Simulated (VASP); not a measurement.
# H10SO4 in VASP: further runs

Runs on H10SO4. Level: PBE+D3(BJ). Tasks: single point.

All numbers are computed with VASP 6.6.1; they aren't measurements. Logs are shortened: lines on timing, memory, paths and dates and some standing lists are left out, and cuts for length are marked.

## 1. The cell of the first run

The cell holds an amorphous packing of atoms, 15 atoms: a = 4.983 Å, b = 4.983 Å, c = 4.983 Å, α = 90.00°, β = 90.00°, γ = 90.00°.

## 2. Single point, PBE+D3(BJ)

INCAR reads:

```
  ALGO = Normal
  EDIFF = 1E-6
  ENCUT = 520
  GGA = PE
  ISIF = 2
  ISMEAR = -1
  IVDW = 12
  LASPH = True
  LCHARG = False
  LREAL = Auto
  LWAVE = False
  NBANDS = 33
  NELM = 80
  PREC = Accurate
  SIGMA = 0.05
```

KPOINTS reads:

```
k-points
0
Gamma
  1 1 1
```

POSCAR reads:

```
H10SO4
1.0
    4.9828010000      0.0000000000      0.0000000000
    0.0000000000      4.9828010000      0.0000000000
    0.0000000000      0.0000000000      4.9828010000
O H S
4 10 1
Direct
    0.5987395443      0.6572809149      0.0082684418
    0.8263825908      0.1142329385     -0.1388977806
    0.0195071005      0.8126152339      0.2284658769
    0.9156295826      0.5191056195      0.6026329368
    0.7671789421      0.6855581830      0.1069478793
    0.5303242092      0.4827405309      0.0812595165
    0.9288751447      0.2671589734     -0.0639800787
    0.8602390503     -0.0215942800     -0.0089708580
   -0.0260696745      0.6944889029      0.3833386081
    0.2151199697      0.8470135572      0.2293890525
    0.7642488632      0.5986592682      0.6992251948
    0.8488398393      0.3375210048      0.5492693768
    0.6694628182      0.0664084317      0.4110138053
    0.3682065569      0.1833506897      0.6103595147
    0.4282531050      0.1552139048      0.3416752947
```

Potentials or basis: VASP PAW PBE potentials, release 64 (O, H, S).

Launch:

```console
$ cat potpaw_PBE.64/O/POTCAR potpaw_PBE.64/H/POTCAR potpaw_PBE.64/S/POTCAR > POTCAR
$ mpirun -np 1 vasp_gam > vasp.out
```

OUTCAR:

```text
EDIFF = 1E-6
   ENCUT = 520
   GGA = PE
   ISIF = 2
   ISMEAR = -1
   IVDW = 12
   LASPH = True
   LREAL = Auto
   NELM = 80
   PREC = Accurate
 IVDW          = 12

 ion  position               nearest neighbor table
   1  0.599  0.657  0.008-   5 0.98   6 1.00
   2  0.826  0.114  0.861-   8 0.95   7 0.99
   3  0.020  0.813  0.228-  10 0.99   9 1.00
   4  0.916  0.519  0.603-  11 0.98  12 1.00
   5  0.767  0.686  0.107-   1 0.98
   6  0.530  0.483  0.081-   1 1.00
   7  0.929  0.267  0.936-   2 0.99
   8  0.860  0.978  0.991-   2 0.95
   9  0.974  0.694  0.383-   3 1.00
  10  0.215  0.847  0.229-   3 0.99
  11  0.764  0.599  0.699-   4 0.98
  12  0.849  0.338  0.549-   4 1.00
  13  0.669  0.066  0.411-  15 1.33
  14  0.368  0.183  0.610-  15 1.38
  15  0.428  0.155  0.342-  13 1.33  14 1.38

  LATTYP: Found a simple cubic cell.
 ALAT       =     4.9828010000

  Lattice vectors:

 A1 = (   4.9828010000,   0.0000000000,   0.0000000000)
 A2 = (   0.0000000000,   4.9828010000,   0.0000000000)
 A3 = (   0.0000000000,   0.0000000000,   4.9828010000)

Analysis of symmetry for initial positions (statically):
=====================================================================
 Subroutine PRICEL returns:
 Original cell was already a primitive cell.

 Routine SETGRP: Setting up the symmetry group for a
 simple cubic supercell.

 Subroutine GETGRP returns: Found  1 space group operations
 (whereof  1 operations were pure point group operations)
 out of a pool of 48 trial point group operations.

The static configuration has the point symmetry C_1 .

Analysis of symmetry for dynamics (positions and initial velocities):
=====================================================================
 Subroutine PRICEL returns:
 Original cell was already a primitive cell.

 Routine SETGRP: Setting up the symmetry group for a
 simple cubic supercell.

 Subroutine GETGRP returns: Found  1 space group operations
 (whereof  1 operations were pure point group operations)
 out of a pool of 48 trial point group operations.

The dynamic configuration has the point symmetry C_1 .

 Subroutine INISYM returns: Found  1 space group operations
 (whereof  1 operations are pure point group operations),
 and found     1 'primitive' translations

----------------------------------------------------------------------------------------

                                     Primitive cell

  volume of cell :     123.7145

  direct lattice vectors                    reciprocal lattice vectors
     4.982801000  0.000000000  0.000000000     0.200690335  0.000000000  0.000000000
     0.000000000  4.982801000  0.000000000     0.000000000  0.200690335  0.000000000
     0.000000000  0.000000000  4.982801000     0.000000000  0.000000000  0.200690335

  length of vectors
     4.982801000  4.982801000  4.982801000     0.200690335  0.200690335  0.200690335

  position of ions in fractional coordinates (direct lattice)
     0.598739544  0.657280915  0.008268442
     0.826382591  0.114232939  0.861102219
     0.019507101  0.812615234  0.228465877
     0.915629583  0.519105620  0.602632937
     0.767178942  0.685558183  0.106947879
     0.530324209  0.482740531  0.081259516
     0.928875145  0.267158973  0.936019921
     0.860239050  0.978405720  0.991029142
     0.973930325  0.694488903  0.383338608
     0.215119970  0.847013557  0.229389052
     0.764248863  0.598659268  0.699225195
     0.848839839  0.337521005  0.549269377
     0.669462818  0.066408432  0.411013805
     0.368206557  0.183350690  0.610359515
     0.428253105  0.155213905  0.341675295

  ion indices of the primitive-cell ions
   primitive index   ion index
                 1           1
                 2           2
                 3           3
                 4           4
                 5           5
                 6           6
                 7           7
                 8           8
                 9           9
                10          10
                11          11
                12          12
                13          13
                14          14
                15          15

----------------------------------------------------------------------------------------

 KPOINTS: k-points

Automatic generation of k-mesh.
 Grid dimensions read from file:
 generate k-points for:    1    1    1

 Generating k-lattice:

  Cartesian coordinates                     Fractional coordinates (reciprocal lattice)
     0.200690335  0.000000000  0.000000000     1.000000000  0.000000000  0.000000000
     0.000000000  0.200690335  0.000000000     0.000000000  1.000000000  0.000000000
     0.000000000  0.000000000  0.200690335     0.000000000  0.000000000  1.000000000

  Length of vectors
     0.200690335  0.200690335  0.200690335

  Shift w.r.t. Gamma in fractional coordinates (k-lattice)
     0.000000000  0.000000000  0.000000000

 Subroutine IBZKPT returns following result:
 ===========================================

 Found      1 irreducible k-points:

 Following reciprocal coordinates:
            Coordinates               Weight
  0.000000  0.000000  0.000000      1.000000
   k-points           NKPTS =      1   k-points in BZ     NKDIM =      1   number of bands    NBANDS=     33
   number of dos      NEDOS =    301   number of ions     NIONS =     15
   total plane-waves  NPLWV =  64000
   dimension x,y,z NGX =    40 NGY =   40 NGZ =   40
   dimension x,y,z NGXF=    80 NGYF=   80 NGZF=   80
   ions per type =               4  10   1
   NGX,Y,Z   is equivalent  to a cutoff of  13.35, 13.35, 13.35 a.u.
   NGXF,Y,Z  is equivalent  to a cutoff of  26.69, 26.69, 26.69 a.u.
 SYSTEM =  unknown system
   PREC   = accura    normal or accurate (medium, high low for compatibility)
   ISTART =      0    job   : 0-new  1-cont  2-samecut
   ICHARG =      2    charge: 1-file 2-atom 10-const
   ISPIN  =      1    spin polarized calculation?
   LNONCOLLINEAR =      F non collinear calculations
   LSORBIT =      F    spin-orbit coupling
   LASPH  =      T    aspherical Exc in radial PAW
   ENCUT  =  520.0 eV  38.22 Ry    6.18 a.u.   9.26  9.26  9.26*2*pi/ulx,y,z
   NELM   =     80;   NELMIN=  2; NELMDL= -5     # of ELM steps
   EDIFF  = 0.1E-05   stopping-criterion for ELM
   LREAL  =      T    real-space projection
   EDIFFG = 0.1E-04   stopping-criterion for IOM
   NSW    =      0    number of steps for IOM
   IBRION =     -1    ionic relax: 0-MD 1-quasi-New 2-CG
   NFREE  =      0    steps in history (QN), initial steepest desc. (CG)
   ISIF   =      2    stress and relaxation
   ISYM   =      2    0-nonsym 1-usesym 2-fastsym
   POTIM  = 0.5000    time-step for ionic-motion
   TEBEG  =    0.0;   TEEND  =   0.0 temperature during run
   PSTRESS=    0.0 pullay stress
   NELECT =      40.0000    total number of electrons
   NUPDOWN=      -1.0000    fix difference up-down
   EMIN   =  10.00;   EMAX   =-10.00  energy-range for DOS
   EFERMI =   0.00;   METHOD = LEGACY
   ISMEAR =    -1;   SIGMA  =   0.05  broadening in eV -4-tet -1-fermi 0-gaus
   EFERMI_NEDOS =   21; number of points for ismear=-14 and -15
   IALGO  =     38    algorithm
   IMIX   =      4    mixing-type and parameters
     AMIX     =   0.40;   BMIX     =  1.00
     AMIX_MAG =   1.60;   BMIX_MAG =  1.00
  volume/ion in A,a.u.               =       8.25        55.66
  Fermi-wavevector in a.u.,A,eV,Ry     =   1.123625  2.123343 17.177798  1.262533
  Thomas-Fermi vector in A             =   2.260292
   LORBIT       =      0    0 simple, 1 ext, 2 COOP (PROOUT), +10 PAW based schemes
   GGA     = PE    functional components
   LHFCALC =     F    Hartree Fock is set to
   AEXX    =    0.0000 exact exchange contribution
   IVDW    =    12    specifies the selected vdW correction
   LEPSILON=     F    determine dielectric tensor
   LRPA    =     F    only Hartree local field effects (RPA)
 non-spin polarized calculation
  energy-cutoff  :      520.00
  volume of cell :      123.71
 maximum number of plane-waves:      1644
 NGX is ok and might be reduce to    40
   NGX = 19   NGY = 19   NGZ = 19

 number of electron      39.9999997 magnetization

 Free energy of the ion-electron system (eV)
  ---------------------------------------------------
  ext. energy  EPLUGINS =         0.00000000
  ---------------------------------------------------
  free energy    TOTEN  =       -67.63527120 eV

  energy without entropy =      -67.63527120  energy(sigma->0) =      -67.63527120

 E-fermi :   0.0518     XC(G=0):  -8.0601

 val. band max:       -1.1454443973   @ k =   0.0000   0.0000   0.0000
 cond. band min:       3.2741853495   @ k =   0.0000   0.0000   0.0000
 fundamental gap:      4.4196297468
 Fermi energy:         0.0517644521

 k-point     1 :       0.0000    0.0000    0.0000
  band No.  band energies     occupation
      1     -21.3323      2.00000
      2     -20.1413      2.00000
      3     -19.9820      2.00000
      4     -19.6154      2.00000
      5     -13.7864      2.00000
      6      -9.3110      2.00000
[... 24 lines left out ...]
     31      10.9564      0.00000
     32      11.6768      0.00000
 [bands above 32 left out]

------------------------ aborting loop because EDIFF is reached ----------------------------------------

 Edisp (eV)   -0.87480

 E8    (eV) :    -0.2060

  FORCE on cell =-STRESS in cart. coord.  units (eV):
  Direction    XX          YY          ZZ          XY          YZ          ZX
  --------------------------------------------------------------------------------------
  -------------------------------------------------------------------------------------
  Total       6.02704     6.85311     5.36822     2.18986    -3.68908     0.56105
  in kB      78.05383    88.75184    69.52173    28.36003   -47.77577     7.26597
  external pressure =       78.78 kB  Pullay stress =        0.00 kB

 VOLUME and BASIS-vectors are now :
 -----------------------------------------------------------------------------
  energy-cutoff  :      520.00
  volume of cell :      123.71
      direct lattice vectors                 reciprocal lattice vectors
     4.982801000  0.000000000  0.000000000     0.200690335  0.000000000  0.000000000
     0.000000000  4.982801000  0.000000000     0.000000000  0.200690335  0.000000000
     0.000000000  0.000000000  4.982801000     0.000000000  0.000000000  0.200690335

 POSITION                                       TOTAL-FORCE (eV/Angst)
 -----------------------------------------------------------------------------------
      2.98340      3.27510      0.04120        -1.418004     -1.330555     -0.169684
      4.11770      0.56920      4.29070        -0.249299      1.497473     -0.345906
      0.09720      4.04910      1.13840         0.264939      0.590421     -0.463257
      4.56240      2.58660      3.00280         0.133974     -0.762557     -0.942260
      3.82270      3.41600      0.53290         0.279608     -0.107227     -0.102113
      2.64250      2.40540      0.40490         0.214392      0.824009     -0.294280
      4.62840      1.33120      4.66400        -0.454553     -0.466750     -0.619145
      4.28640      4.87520      4.93810         0.395436     -0.931099      0.731444
      4.85290      3.46050      1.91010         0.252184     -0.417562      0.855595
      1.07190      4.22050      1.14300        -0.157330     -0.073121     -0.068053
      3.80810      2.98300      3.48410        -0.571950      0.127812      0.865619
      4.22960      1.68180      2.73690         0.368244      0.855814      0.423670
      3.33580      0.33090      2.04800         0.580410     -0.303248     -0.061233
      1.83470      0.91360      3.04130         0.126150     -0.008768     -1.111395
      2.13390      0.77340      1.70250         0.235800      0.505355      1.300998
 -----------------------------------------------------------------------------------
    total drift:                               -0.002100     -0.001863      0.007899

  FREE ENERGIE OF THE ION-ELECTRON SYSTEM (eV)
  ---------------------------------------------------
  free  energy   TOTEN  =       -68.5100666027 eV

  energy  without entropy=      -68.5100666026  energy(sigma->0) =      -68.51006660
```

Wall time 9.2 s (1 thread of Intel Xeon Platinum 8488C (Sapphire Rapids), shared host); peak memory 0.24 GiB.

What came out:

```
Free energy                : -68.5101 eV
Pressure                   : 7.9 GPa
Largest force              : 1.952 eV/Å
Band gap on the k mesh     : 4.42 eV
Dispersion energy per atom : -0.058 eV
```

Forces on the atoms (eV/Å):
```
O   -1.418 -1.331 -0.170
O   -0.249  1.497 -0.346
O    0.265  0.590 -0.463
O    0.134 -0.763 -0.942
H    0.280 -0.107 -0.102
H    0.214  0.824 -0.294
H   -0.455 -0.467 -0.619
H    0.395 -0.931  0.731
H    0.252 -0.418  0.856
H   -0.157 -0.073 -0.068
H   -0.572  0.128  0.866
H    0.368  0.856  0.424
H    0.580 -0.303 -0.061
H    0.126 -0.009 -1.111
S    0.236  0.505  1.301
```

Caveat: the k points lie up to 1.26 Å⁻¹ apart.

## 3. Single point, PBE+D3(BJ)

This run uses another cell than the first one, of 8.79 Å³/atom, 1.066 times its volume.

INCAR reads:

```
  PREC = Accurate
  ENCUT = 520
  EDIFF = 1E-7
  ISMEAR = -1
  SIGMA = 0.05
  LREAL = Auto
  LASPH = T
  NELM = 80
  ALGO = Normal
  ISIF = 2
  LWAVE = F
  LCHARG = T
  GGA = PE
  IVDW = 12
  LELF = T
  LVHAR = T
  NBANDS = 33
```

KPOINTS reads:

```
Automatic mesh
0
Gamma
  1 1 1
```

POSCAR reads:

```
H10SO4
1.0
    5.0893810000      0.0000000000      0.0000000000
    0.0000000000      5.0893810000      0.0000000000
    0.0000000000      0.0000000000      5.0893810000
O H S
4 10 1
Direct
    0.4766591458      0.6100545430     -0.0098833237
    0.7969534998      0.1149255676     -0.1689006974
    0.0361144116      0.8596330281      0.2219719844
    0.9218802837      0.5605003831      0.6297622442
    0.5199257041      0.7826295575      0.0731523146
    0.4740458614      0.4760696831      0.1237282098
    0.8784565353      0.2889545900     -0.1941296987
    0.8818361211      0.0378631507     -0.0090384273
    0.0211813578      0.7760668734      0.3975925560
    0.1562468992      0.7677750988      0.0988135885
    0.8434817515      0.6804560319      0.7552588419
    0.7676179087      0.5208098981      0.5192576465
    0.7896048655      0.1917718481      0.3911281156
    0.4474414472      0.1827137721      0.5739401314
    0.5390832402      0.1564237380      0.3235756961
```

Potentials or basis: VASP PAW PBE potentials, release 64 (O, H, S).

Launch:

```console
$ cat potpaw_PBE.64/O/POTCAR potpaw_PBE.64/H/POTCAR potpaw_PBE.64/S/POTCAR > POTCAR
$ mpirun -np 1 vasp_gam > vasp.out
```

It took 11 s on 1 thread of Intel Xeon Platinum 8488C (Sapphire Rapids), shared host; peak memory 0.24 GiB.

Results (log left out):

| Item | Value |
| --- | --- |
| Free energy | -69.1883 eV |
| Pressure | 3.9 GPa |
| Largest force | 2.623 eV/Å |
| Band gap on the k mesh | 4.54 eV |
| Dispersion energy per atom | -0.054 eV |

Forces in eV/Å, atoms in the order of the input:
```
O   -0.237  2.305 -1.230
O    0.306 -0.738  1.116
O    0.062  0.661 -0.670
O   -0.036  0.227 -0.855
H    0.046 -0.766 -0.044
H    0.178 -0.827  0.971
H   -0.063 -0.194 -0.067
H   -0.208  0.242 -0.339
H    0.283 -0.351 -0.464
H    0.114 -0.287  0.815
H   -0.265  0.565  0.644
H    0.177 -0.100  0.085
H    0.214 -0.310  0.084
H    0.371 -0.128 -0.407
S   -0.945 -0.299  0.361
```

Stress tensor (GPa, compression positive):
```
 3.48 -0.35  0.34
-0.35  5.41 -2.77
 0.34 -2.77  2.79
```

Levels at points of the mesh, in eV from the valence-band top:
| k point | band 17 | band 18 | band 19 | band 20 | band 21 | band 22 | band 23 | band 24 |
| --- | --- | --- | --- | --- | --- | --- | --- | --- |
| (0.00, 0.00, 0.00) | -1.40 | -0.71 | -0.57 | 0.00 | 4.54 | 6.14 | 6.48 | 8.86 |

Caveat: the k points lie up to 1.23 Å⁻¹ apart.
